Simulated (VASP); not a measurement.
# C (P6_3/mmc) in VASP: further runs

Runs on C. Level: PBEsol. Tasks: single point.

Program: VASP 6.6.1. These are calculated values, not measurements. Logs are shortened: lines on timing, memory, paths and dates and some standing lists are left out, and cuts for length are marked.

**1. The cell of the first run**

The structure is hexagonal, space group P6_3/mmc (No. 194). The conventional cell has a = 2.520 Å, b = 2.520 Å, c = 4.180 Å, α = 90.00°, β = 90.00°, γ = 120.00°. Within 2.1 Å of C (site symmetry 3m) lie 4 C at 1.55 to 1.57 Å.

**2. Single point, PBEsol, non-collinear spin, zero start, spin-orbit coupling**

File INCAR:

```
PREC = Accurate
ENCUT = 600
EDIFF = 1E-6
ISMEAR = 0
SIGMA = 0.01
LREAL = F
LASPH = T
NELM = 200
ALGO = Normal
ISIF = 2
LWAVE = F
LCHARG = F
LNONCOLLINEAR = T
MAGMOM = 0 0 0 0 0 0 0 0 0 0 0 0
LORBIT = 11
LSORBIT = T
GGA_COMPAT = F
LORBMOM = T
GGA = PS
NBANDS = 30
```

File KPOINTS:

```
Automatic mesh
0
Gamma
  9 9 6
```

File POSCAR:

```
C
1.0
    2.5200000000      0.0000000000      0.0000000000
   -1.2600000000      2.1823840175      0.0000000000
    0.0000000000      0.0000000000      4.1800000000
C
4
Direct
    0.3333333333      0.6666666667     -0.0002943926
    0.6666666667      0.3333333333      0.4997056074
    0.3333333333      0.6666666667      0.3742943926
    0.6666666667      0.3333333333      0.8742943926
```

Potentials or basis: VASP PAW PBE potentials, release 64 (C).

Launch:

```sh
> cat potpaw_PBE.64/C/POTCAR > POTCAR
> mpirun -np 1 vasp_ncl > vasp.out
```

OUTCAR:

```text
PREC = Accurate
   ENCUT = 600
   EDIFF = 1E-6
   ISMEAR = 0
   LREAL = F
   LASPH = T
   NELM = 200
   ISIF = 2
   LNONCOLLINEAR = T
   LORBIT = 11
   LSORBIT = T
   GGA = PS

 ion  position               nearest neighbor table
   1  0.333  0.667  1.000-   4 1.55   4 1.55   4 1.55   3 1.57
   2  0.667  0.333  0.500-   3 1.55   3 1.55   3 1.55   4 1.57
   3  0.333  0.667  0.374-   2 1.55   2 1.55   2 1.55   1 1.57
   4  0.667  0.333  0.874-   1 1.55   1 1.55   1 1.55   2 1.57

  LATTYP: Found a hexagonal cell.
 ALAT       =     2.5200000000
 C/A-ratio  =     1.6587301587

  Lattice vectors:

 A1 = (   2.5200000000,   0.0000000000,   0.0000000000)
 A2 = (  -1.2600000000,   2.1823840175,   0.0000000000)
 A3 = (   0.0000000000,   0.0000000000,   4.1800000000)

Analysis of symmetry for initial positions (statically):
=====================================================================
 Subroutine PRICEL returns:
 Original cell was already a primitive cell.

 Routine SETGRP: Setting up the symmetry group for a
 hexagonal supercell.

 Subroutine GETGRP returns: Found 24 space group operations
 (whereof  6 operations were pure point group operations)
 out of a pool of 24 trial point group operations.

The static configuration has the point symmetry C_3v.
 The point group associated with its full space group is D_6h.

Analysis of symmetry for dynamics (positions and initial velocities):
=====================================================================
 Subroutine PRICEL returns:
 Original cell was already a primitive cell.

 Routine SETGRP: Setting up the symmetry group for a
 hexagonal supercell.

 Subroutine GETGRP returns: Found 24 space group operations
 (whereof  6 operations were pure point group operations)
 out of a pool of 24 trial point group operations.

The dynamic configuration has the point symmetry C_3v.
 The point group associated with its full space group is D_6h.

Analysis of structural, dynamic, and magnetic symmetry:
=====================================================================
 Subroutine PRICEL returns:
 Original cell was already a primitive cell.

 Routine SETGRP: Setting up the symmetry group for a
 hexagonal supercell.

 Subroutine GETGRP returns: Found 24 space group operations
 (whereof  6 operations were pure point group operations)
 out of a pool of 24 trial point group operations.

The overall configuration has the point symmetry C_3v.
 The point group associated with its full space group is D_6h.

 Subroutine INISYM returns: Found 24 space group operations
 (whereof  6 operations are pure point group operations),
 and found     1 'primitive' translations

----------------------------------------------------------------------------------------

                                     Primitive cell

  volume of cell :      22.9884

  direct lattice vectors                    reciprocal lattice vectors
     2.520000000  0.000000000  0.000000000     0.396825397  0.229107250  0.000000000
    -1.260000000  2.182384017  0.000000000     0.000000000  0.458214499  0.000000000
     0.000000000  0.000000000  4.180000000     0.000000000  0.000000000  0.239234450

  length of vectors
     2.520000000  2.520000000  4.180000000     0.458214499  0.458214499  0.239234450

  position of ions in fractional coordinates (direct lattice)
     0.333333333  0.666666667  0.999705607
     0.666666667  0.333333333  0.499705607
     0.333333333  0.666666667  0.374294393
     0.666666667  0.333333333  0.874294393

  ion indices of the primitive-cell ions
   primitive index   ion index
                 1           1
                 2           2
                 3           3
                 4           4

----------------------------------------------------------------------------------------

 KPOINTS: Automatic mesh
[... 107 lines left out ...]

 number of electron      16.0000002 magnetization      -0.0000000      0.0000000      0.0000000

 number of electron      16.0000002 magnetization      -0.0000000     -0.0000000      0.0000000

 Free energy of the ion-electron system (eV)
  ---------------------------------------------------
  ext. energy  EPLUGINS =         0.00000000
  ---------------------------------------------------
  free energy    TOTEN  =       -38.40085300 eV

  energy without entropy =      -38.40085300  energy(sigma->0) =      -38.40085300

 E-fermi :   9.9059     XC(G=0): -13.3612

 val. band max:        9.8103262624   @ k =   0.0000   0.0000   0.0000
 cond. band min:      12.9409714979   @ k =   0.3333   0.3333   0.0000
 fundamental gap:      3.1306452355
 Fermi energy:         9.9059047049

 k-point     1 :       0.0000    0.0000    0.0000
  band No.  band energies     occupation
      1     -11.8484      1.00000
      2     -11.8484      1.00000
      3      -6.2467      1.00000
      4      -6.2467      1.00000
      5      -3.8299      1.00000
      6      -3.8299      1.00000
[... 733 lines left out ...]
     27      23.7764      0.00000
     28      23.7765      0.00000

 [... further k-points ...]

 [bands above 28 left out]

------------------------ aborting loop because EDIFF is reached ----------------------------------------

  FORCE on cell =-STRESS in cart. coord.  units (eV):
  Direction    XX          YY          ZZ          XY          YZ          ZX
  --------------------------------------------------------------------------------------
  -------------------------------------------------------------------------------------
  Total       -1.4959099     -1.4959099     -0.8477023     -0.0000000      0.0000000     -0.0000000
  in kB     -104.2576713   -104.2576713    -59.0807444     -0.0000000      0.0000000     -0.0000000
  external PRESSURE =     -89.1986957 kB  Pullay stress =       0.0000000 kB

 VOLUME and BASIS-vectors are now :
 -----------------------------------------------------------------------------
  energy-cutoff  :      600.00
  volume of cell :       22.99
      direct lattice vectors                 reciprocal lattice vectors
     2.520000000  0.000000000  0.000000000     0.396825397  0.229107250  0.000000000
    -1.260000000  2.182384017  0.000000000     0.000000000  0.458214499  0.000000000
     0.000000000  0.000000000  4.180000000     0.000000000  0.000000000  0.239234450

 POSITION                                       TOTAL-FORCE (eV/Angst)
 -----------------------------------------------------------------------------------
     -0.00000      1.45492      4.17877         0.000000      0.000000      0.003259
      1.26000      0.72746      2.08877        -0.000000      0.000000      0.003259
     -0.00000      1.45492      1.56455         0.000000      0.000000     -0.003259
      1.26000      0.72746      3.65455        -0.000000     -0.000000     -0.003259
 -----------------------------------------------------------------------------------
    total drift:                               -0.000000      0.000000     -0.000007

  FREE ENERGIE OF THE ION-ELECTRON SYSTEM (eV)
  ---------------------------------------------------
  free  energy   TOTEN  =       -38.4008529968 eV

  energy  without entropy=      -38.4008529968  energy(sigma->0) =      -38.40085300

 orbital moment (x)

 # of ion     p       tot
 --------------------------------
  1         0.000   0.000
  2        -0.000  -0.000
  3         0.000   0.000
  4         0.000   0.000
 --------------------------------
            0.000   0.000

 orbital moment (y)

 # of ion     p       tot
 --------------------------------
  1        -0.000  -0.000
  2         0.000   0.000
  3         0.000   0.000
  4         0.000   0.000
 --------------------------------
            0.000   0.000

 orbital moment (z)

 # of ion     p       tot
 --------------------------------
  1        -0.000  -0.000
  2         0.000   0.000
  3        -0.000  -0.000
  4        -0.000  -0.000
 --------------------------------
           -0.000  -0.000

 Spin-Orbit-Coupling matrix elements

 Ion:    1  E_soc:     -0.0000135
 l=   1
     0.0000000    -0.0000023    -0.0000022
    -0.0000023     0.0000000    -0.0000023
    -0.0000022    -0.0000023     0.0000000
 l=   2
     0.0000000     0.0000000     0.0000000     0.0000000     0.0000000
     0.0000000     0.0000000     0.0000000     0.0000000     0.0000000
     0.0000000     0.0000000     0.0000000     0.0000000     0.0000000
     0.0000000     0.0000000     0.0000000     0.0000000     0.0000000
     0.0000000     0.0000000     0.0000000     0.0000000     0.0000000
 l=   3
     0.0000000     0.0000000     0.0000000     0.0000000     0.0000000     0.0000000     0.0000000
     0.0000000     0.0000000     0.0000000     0.0000000     0.0000000     0.0000000     0.0000000
     0.0000000     0.0000000     0.0000000     0.0000000     0.0000000     0.0000000     0.0000000
     0.0000000     0.0000000     0.0000000     0.0000000     0.0000000     0.0000000     0.0000000
[... 49 lines left out ...]
 l=   2
     0.0000000     0.0000000     0.0000000     0.0000000     0.0000000
     0.0000000     0.0000000     0.0000000     0.0000000     0.0000000
     0.0000000     0.0000000     0.0000000     0.0000000     0.0000000
     0.0000000     0.0000000     0.0000000     0.0000000     0.0000000
     0.0000000     0.0000000     0.0000000     0.0000000     0.0000000
 l=   3
     0.0000000     0.0000000     0.0000000     0.0000000     0.0000000     0.0000000     0.0000000
     0.0000000     0.0000000     0.0000000     0.0000000     0.0000000     0.0000000     0.0000000
     0.0000000     0.0000000     0.0000000     0.0000000     0.0000000     0.0000000     0.0000000
     0.0000000     0.0000000     0.0000000     0.0000000     0.0000000     0.0000000     0.0000000
     0.0000000     0.0000000     0.0000000     0.0000000     0.0000000     0.0000000     0.0000000
     0.0000000     0.0000000     0.0000000     0.0000000     0.0000000     0.0000000     0.0000000
     0.0000000     0.0000000     0.0000000     0.0000000     0.0000000     0.0000000     0.0000000

 total charge

# of ion       s       p       d       tot
------------------------------------------
    1        0.821   1.728   0.000   2.550
    2        0.821   1.728   0.000   2.550
    3        0.821   1.728   0.000   2.550
    4        0.821   1.728   0.000   2.550
--------------------------------------------------
tot          3.285   6.913   0.000  10.198

 magnetization (x)

# of ion       s       p       d       tot
------------------------------------------
    1        0.000   0.000   0.000   0.000
    2        0.000  -0.000   0.000   0.000
    3        0.000  -0.000   0.000   0.000
    4        0.000  -0.000   0.000  -0.000
--------------------------------------------------
tot          0.000  -0.000   0.000  -0.000

 magnetization (y)

# of ion       s       p       d       tot
------------------------------------------
    1        0.000   0.000   0.000   0.000
    2       -0.000   0.000   0.000   0.000
    3        0.000   0.000   0.000   0.000
    4        0.000   0.000   0.000   0.000
--------------------------------------------------
tot         -0.000   0.000   0.000   0.000

 magnetization (z)

# of ion       s       p       d       tot
------------------------------------------
    1       -0.000  -0.000   0.000  -0.000
    2        0.000   0.000   0.000   0.000
    3        0.000   0.000   0.000   0.000
    4       -0.000   0.000   0.000  -0.000
--------------------------------------------------
tot          0.000   0.000   0.000   0.000
```

Run time: 57 s. Hardware: 1 thread of Intel Xeon 8481C, shared host; peak memory 0.22 GiB.

What came out:

* Free energy: -38.4009 eV
* Pressure: -8.9 GPa
* Largest force: 0.003 eV/Å
* Net moment: 0.00 μB per cell
* Valence electrons inside the program's atomic spheres: C 2.55

Forces in eV/Å, atoms in the order of the input:
```
C    0.000  0.000  0.003
C    0.000  0.000  0.003
C    0.000  0.000 -0.003
C    0.000  0.000 -0.003
```

Stress tensor (GPa, compression positive):
```
-10.43   0.00   0.00
  0.00 -10.43   0.00
  0.00   0.00  -5.91
```

Moments on the atoms (μB; x, y, z):
```
C   0.00 0.00 0.00
C   0.00 0.00 0.00
C   0.00 0.00 0.00
C   0.00 0.00 0.00
```

Caveat: the cell stands under tension; the PAW data sets were made with another functional, which shifts forces and pressure a little.

**3. Single point, PBEsol, non-collinear spin, zero start, spin-orbit coupling**

File INCAR:

```
SYSTEM = C
PREC = Accurate ; ENCUT = 600
EDIFF = 1E-6 ; ISMEAR = 0
SIGMA = 0.01 ; LREAL = .FALSE.
LASPH = .TRUE. ; NELM = 200
ALGO = Normal ; ISIF = 2
LWAVE = .FALSE. ; LCHARG = .TRUE.
MAGMOM = 0 0 0 0 0 0 0 0 0 0 0 0 ; LORBIT = 11
LSORBIT = .TRUE. ; GGA_COMPAT = .FALSE.
LORBMOM = .TRUE. ; GGA = PS
LVHAR = .TRUE. ; NBANDS = 30
```

File KPOINTS:

```
Automatic mesh
0
G
  9 9 6
  0 0 0
```

POSCAR is that of step 2.

Potentials or basis: VASP PAW PBE potentials, release 64 (C).

Launch:

```sh
> cat potpaw_PBE.64/C/POTCAR > POTCAR
> mpirun -np 1 vasp_ncl > vasp.out
```

OUTCAR:

```text
SYSTEM = C
   PREC = Accurate
   ENCUT = 600
   EDIFF = 1E-6
   ISMEAR = 0
   LREAL = .FALSE.
   LASPH = .TRUE.
   NELM = 200
   ISIF = 2
   LORBIT = 11
   LSORBIT = .TRUE.
   GGA = PS

 ion  position               nearest neighbor table
   1  0.333  0.667  1.000-   4 1.55   4 1.55   4 1.55   3 1.57
   2  0.667  0.333  0.500-   3 1.55   3 1.55   3 1.55   4 1.57
   3  0.333  0.667  0.374-   2 1.55   2 1.55   2 1.55   1 1.57
   4  0.667  0.333  0.874-   1 1.55   1 1.55   1 1.55   2 1.57

  LATTYP: Found a hexagonal cell.
 ALAT       =     2.5200000000
 C/A-ratio  =     1.6587301587

  Lattice vectors:

 A1 = (   2.5200000000,   0.0000000000,   0.0000000000)
 A2 = (  -1.2600000000,   2.1823840175,   0.0000000000)
 A3 = (   0.0000000000,   0.0000000000,   4.1800000000)

Analysis of symmetry for initial positions (statically):
=====================================================================
 Subroutine PRICEL returns:
 Original cell was already a primitive cell.

 Routine SETGRP: Setting up the symmetry group for a
 hexagonal supercell.

 Subroutine GETGRP returns: Found 24 space group operations
[... 1025 lines left out ...]
 l=   3
     0.0000000     0.0000000     0.0000000     0.0000000     0.0000000     0.0000000     0.0000000
     0.0000000     0.0000000     0.0000000     0.0000000     0.0000000     0.0000000     0.0000000
     0.0000000     0.0000000     0.0000000     0.0000000     0.0000000     0.0000000     0.0000000
     0.0000000     0.0000000     0.0000000     0.0000000     0.0000000     0.0000000     0.0000000
[... 49 lines left out ...]
 l=   2
     0.0000000     0.0000000     0.0000000     0.0000000     0.0000000
     0.0000000     0.0000000     0.0000000     0.0000000     0.0000000
     0.0000000     0.0000000     0.0000000     0.0000000     0.0000000
     0.0000000     0.0000000     0.0000000     0.0000000     0.0000000
     0.0000000     0.0000000     0.0000000     0.0000000     0.0000000
 l=   3
     0.0000000     0.0000000     0.0000000     0.0000000     0.0000000     0.0000000     0.0000000
     0.0000000     0.0000000     0.0000000     0.0000000     0.0000000     0.0000000     0.0000000
     0.0000000     0.0000000     0.0000000     0.0000000     0.0000000     0.0000000     0.0000000
     0.0000000     0.0000000     0.0000000     0.0000000     0.0000000     0.0000000     0.0000000
     0.0000000     0.0000000     0.0000000     0.0000000     0.0000000     0.0000000     0.0000000
     0.0000000     0.0000000     0.0000000     0.0000000     0.0000000     0.0000000     0.0000000
     0.0000000     0.0000000     0.0000000     0.0000000     0.0000000     0.0000000     0.0000000

 total charge

# of ion       s       p       d       tot
------------------------------------------
    1        0.821   1.728   0.000   2.550
    2        0.821   1.728   0.000   2.550
    3        0.821   1.728   0.000   2.550
    4        0.821   1.728   0.000   2.550
--------------------------------------------------
tot          3.285   6.913   0.000  10.198

 magnetization (x)

# of ion       s       p       d       tot
------------------------------------------
    1        0.000   0.000   0.000   0.000
    2        0.000  -0.000   0.000   0.000
    3        0.000  -0.000   0.000   0.000
    4        0.000  -0.000   0.000  -0.000
--------------------------------------------------
tot          0.000  -0.000   0.000  -0.000

 magnetization (y)

# of ion       s       p       d       tot
------------------------------------------
    1        0.000   0.000   0.000   0.000
    2       -0.000   0.000   0.000   0.000
    3        0.000   0.000   0.000   0.000
    4        0.000   0.000   0.000   0.000
--------------------------------------------------
tot         -0.000   0.000   0.000   0.000

 magnetization (z)

# of ion       s       p       d       tot
------------------------------------------
    1       -0.000  -0.000   0.000  -0.000
    2        0.000   0.000   0.000   0.000
    3        0.000   0.000   0.000   0.000
    4       -0.000   0.000   0.000  -0.000
--------------------------------------------------
tot          0.000   0.000   0.000   0.000
```

Wall time 57 s (1 thread of Intel Xeon 8481C, shared host); peak memory 0.22 GiB.

Results:

```
Free energy                                           : -38.4009 eV
Pressure                                              : -8.9 GPa
Largest force                                         : 0.003 eV/Å
Net moment                                            : 0.00 μB per cell
Valence electrons inside the program's atomic spheres : C 2.55
```

Forces on the atoms (eV/Å):
```
C    0.000  0.000  0.003
C    0.000  0.000  0.003
C    0.000  0.000 -0.003
C    0.000  0.000 -0.003
```

Moments on the atoms (μB; x, y, z):
```
C   0.00 0.00 0.00
C   0.00 0.00 0.00
C   0.00 0.00 0.00
C   0.00 0.00 0.00
```

Caveat: the cell stands under tension; the PAW data sets were made with another functional, which shifts forces and pressure a little.
